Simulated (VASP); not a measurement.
# Ti (P6_3/mmc) in VASP: single point with PBE+D3(BJ)

Aim: the single point of Ti with PBE+D3(BJ).

Program: VASP 6.6.1. These are calculated values, not measurements. Logs are shortened: lines on timing, memory, paths and dates and some standing lists are left out, and cuts for length are marked.

## 1. The cell of the first run

Symmetry: P6_3/mmc, No. 194, hexagonal system. The conventional cell has a = 2.886 Å, b = 2.886 Å, c = 4.574 Å, α = 90.00°, β = 90.00°, γ = 120.00°. Ti (site symmetry -6m2) has 12 Ti at 2.83 to 2.89 Å within 3.7 Å.

## 2. Single point, PBE+D3(BJ)

Contents of INCAR:

```
SYSTEM = Ti
  PREC = Accurate
  ENCUT = 500
  EDIFF = 1E-6
  ISMEAR = 0
  SIGMA = 0.1
  LREAL = .False.
  LASPH = .True.
  NELM = 120
  ALGO = Normal
  ISIF = 2
  LWAVE = .False.
  LCHARG = .False.
  GGA = PE
  IVDW = 12
  NBANDS = 19
  GGA_COMPAT = .False.
```

Contents of KPOINTS:

```
regular mesh
0
Gamma
  18 18 10
  0 0 0
```

Contents of POSCAR:

```
Ti
1.0
    2.8863074605      0.0000000000      0.0000000000
   -1.4431537303      2.4996155840      0.0000000000
    0.0000000000      0.0000000000      4.5742046981
Ti
2
Direct
    0.3333333333      0.6666666667      0.2500000000
    0.6666666667      0.3333333333      0.7500000000
```

Potentials or basis: VASP PAW PBE potentials, release 64 (Ti_sv).

Run with:

```console
> cat potpaw_PBE.64/Ti_sv/POTCAR > POTCAR
> mpirun -np 1 vasp_std > vasp.out
```

OUTCAR:

```text
SYSTEM = Ti
   PREC = Accurate
   ENCUT = 500
   EDIFF = 1E-6
   ISMEAR = 0
   LREAL = .False.
   LASPH = .True.
   NELM = 120
   ISIF = 2
   GGA = PE
   IVDW = 12
 IVDW          = 12

 ion  position               nearest neighbor table
   1  0.333  0.667  0.250-   2 2.83   2 2.83   2 2.83   2 2.83   2 2.83   2 2.83
   2  0.667  0.333  0.750-   1 2.83   1 2.83   1 2.83   1 2.83   1 2.83   1 2.83

  LATTYP: Found a hexagonal cell.
 ALAT       =     2.8863074605
 C/A-ratio  =     1.5847946765

  Lattice vectors:

 A1 = (   2.8863074605,   0.0000000000,   0.0000000000)
 A2 = (  -1.4431537303,   2.4996155840,   0.0000000000)
 A3 = (   0.0000000000,   0.0000000000,   4.5742046981)

Analysis of symmetry for initial positions (statically):
=====================================================================
 Subroutine PRICEL returns:
 Original cell was already a primitive cell.

 Routine SETGRP: Setting up the symmetry group for a
 hexagonal supercell.

 Subroutine GETGRP returns: Found 24 space group operations
 (whereof 12 operations were pure point group operations)
 out of a pool of 24 trial point group operations.

The static configuration has the point symmetry D_3d.
 The point group associated with its full space group is D_6h.

Analysis of symmetry for dynamics (positions and initial velocities):
=====================================================================
 Subroutine PRICEL returns:
 Original cell was already a primitive cell.

 Routine SETGRP: Setting up the symmetry group for a
 hexagonal supercell.

 Subroutine GETGRP returns: Found 24 space group operations
 (whereof 12 operations were pure point group operations)
 out of a pool of 24 trial point group operations.

The dynamic configuration has the point symmetry D_3d.
 The point group associated with its full space group is D_6h.

 Subroutine INISYM returns: Found 24 space group operations
 (whereof 12 operations are pure point group operations),
 and found     1 'primitive' translations

----------------------------------------------------------------------------------------

                                     Primitive cell

  volume of cell :      33.0013

  direct lattice vectors                    reciprocal lattice vectors
     2.886307460  0.000000000  0.000000000     0.346463436  0.200030758  0.000000000
    -1.443153730  2.499615584  0.000000000     0.000000000  0.400061516  0.000000000
     0.000000000  0.000000000  4.574204698     0.000000000  0.000000000  0.218617239
[... 83 lines left out ...]
   NELM   =    120;   NELMIN=  2; NELMDL= -5     # of ELM steps
   EDIFF  = 0.1E-05   stopping-criterion for ELM
   LREAL  =      F    real-space projection
   EDIFFG = 0.1E-04   stopping-criterion for IOM
   NSW    =      0    number of steps for IOM
   IBRION =     -1    ionic relax: 0-MD 1-quasi-New 2-CG
   NFREE  =      0    steps in history (QN), initial steepest desc. (CG)
   ISIF   =      2    stress and relaxation
   ISYM   =      2    0-nonsym 1-usesym 2-fastsym
   POTIM  = 0.5000    time-step for ionic-motion
   TEBEG  =    0.0;   TEEND  =   0.0 temperature during run
   PSTRESS=    0.0 pullay stress
   NELECT =      24.0000    total number of electrons
   NUPDOWN=      -1.0000    fix difference up-down
   EMIN   =  10.00;   EMAX   =-10.00  energy-range for DOS
   EFERMI =   0.00;   METHOD = LEGACY
   ISMEAR =     0;   SIGMA  =   0.10  broadening in eV -4-tet -1-fermi 0-gaus
   EFERMI_NEDOS =   21; number of points for ismear=-14 and -15
   IALGO  =     38    algorithm
   IMIX   =      4    mixing-type and parameters
     AMIX     =   0.40;   BMIX     =  1.00
     AMIX_MAG =   1.60;   BMIX_MAG =  1.00
  volume/ion in A,a.u.               =      16.50       111.35
  Fermi-wavevector in a.u.,A,eV,Ry     =   1.472204  2.782063 29.489074  2.167386
  Thomas-Fermi vector in A             =   2.587247
   LORBIT       =      0    0 simple, 1 ext, 2 COOP (PROOUT), +10 PAW based schemes
   GGA     = PE    functional components
   LHFCALC =     F    Hartree Fock is set to
   AEXX    =    0.0000 exact exchange contribution
   IVDW    =    12    specifies the selected vdW correction
   LEPSILON=     F    determine dielectric tensor
   LRPA    =     F    only Hartree local field effects (RPA)
 non-spin polarized calculation
 Gauss-broadening in eV      SIGMA  =   0.10
  energy-cutoff  :      500.00
  volume of cell :       33.00
 maximum number of plane-waves:       849
 NGX is ok and might be reduce to    24

 number of electron      24.0000001 magnetization

 Free energy of the ion-electron system (eV)
  ---------------------------------------------------
  ext. energy  EPLUGINS =         0.00000000
  ---------------------------------------------------
  free energy    TOTEN  =       -15.64534697 eV

  energy without entropy =      -15.63641339  energy(sigma->0) =      -15.64088018

 E-fermi :   8.8992     XC(G=0): -11.7413

 val. band max:        8.8846808300   @ k =   0.3333   0.1667   0.4000
 cond. band min:       8.9020741324   @ k =   0.0556   0.0000   0.5000
 fundamental gap:      0.0173933024
 Fermi energy:         8.8991659122

 k-point     1 :       0.0000    0.0000    0.0000
  band No.  band energies     occupation
      1     -47.8884      2.00000
      2     -47.7207      2.00000
      3     -24.5370      2.00000
      4     -23.7853      2.00000
      5     -23.7853      2.00000
      6     -23.7035      2.00000
[... 505 lines left out ...]
      6     -23.9813      2.00000
[... 11 lines left out ...]
     18      12.5998      0.00000
     19      13.4002      0.00000

 [... further k-points ...]

------------------------ aborting loop because EDIFF is reached ----------------------------------------

 Edisp (eV)   -1.26936

 E8    (eV) :    -0.6028

  FORCE on cell =-STRESS in cart. coord.  units (eV):
  Direction    XX          YY          ZZ          XY          YZ          ZX
  --------------------------------------------------------------------------------------
  -------------------------------------------------------------------------------------
  Total      -0.06615    -0.06615    -0.07290     0.00000     0.00000     0.00000
  in kB      -3.21160    -3.21160    -3.53922     0.00000     0.00000     0.00000
  external pressure =       -3.32 kB  Pullay stress =        0.00 kB

 VOLUME and BASIS-vectors are now :
 -----------------------------------------------------------------------------
  energy-cutoff  :      500.00
  volume of cell :       33.00
      direct lattice vectors                 reciprocal lattice vectors
     2.886307460  0.000000000  0.000000000     0.346463436  0.200030758  0.000000000
    -1.443153730  2.499615584  0.000000000     0.000000000  0.400061516  0.000000000
     0.000000000  0.000000000  4.574204698     0.000000000  0.000000000  0.218617239

 POSITION                                       TOTAL-FORCE (eV/Angst)
 -----------------------------------------------------------------------------------
     -0.00000      1.66641      1.14355        -0.000000      0.000000      0.000000
      1.44315      0.83321      3.43065         0.000000     -0.000000      0.000000
 -----------------------------------------------------------------------------------
    total drift:                                0.000000     -0.000000      0.000000

  FREE ENERGIE OF THE ION-ELECTRON SYSTEM (eV)
  ---------------------------------------------------
  free  energy   TOTEN  =       -16.9147045437 eV

  energy  without entropy=      -16.9057709662  energy(sigma->0) =      -16.91023775
```

Wall time 81 s (1 thread of Intel Xeon (Emerald Rapids), shared host); peak memory 0.24 GiB.

What came out:

| Item | Value |
| --- | --- |
| Free energy | -16.9147 eV |
| Pressure | -0.3 GPa |
| Band gap on the k mesh | zero (bands 12 and 13 overlap by 1.13 eV) |
| Dispersion energy per atom | -0.635 eV |

Levels at points of the mesh, in eV from the Fermi level:
| k point | band 8 | band 9 | band 10 | band 11 | band 12 | band 13 | band 14 | band 15 | band 16 | band 17 |
| --- | --- | --- | --- | --- | --- | --- | --- | --- | --- | --- |
| (0.00, 0.00, 0.00) | -32.57 | -6.34 | -2.83 | 0.79 | 0.79 | 0.90 | 0.91 | 1.33 | 1.33 | 1.71 |
| (0.50, 0.00, 0.00) | -32.65 | -2.42 | -2.32 | -1.99 | -0.58 | 0.48 | 0.66 | 1.24 | 3.55 | 3.80 |
| (0.00, 0.00, 0.50) | -32.63 | -4.41 | -4.41 | 0.07 | 0.07 | 0.69 | 0.69 | 0.69 | 0.69 | 2.97 |
| (0.50, 0.00, 0.50) | -32.75 | -2.69 | -2.69 | -0.89 | -0.89 | 1.46 | 1.46 | 1.82 | 1.82 | 3.70 |
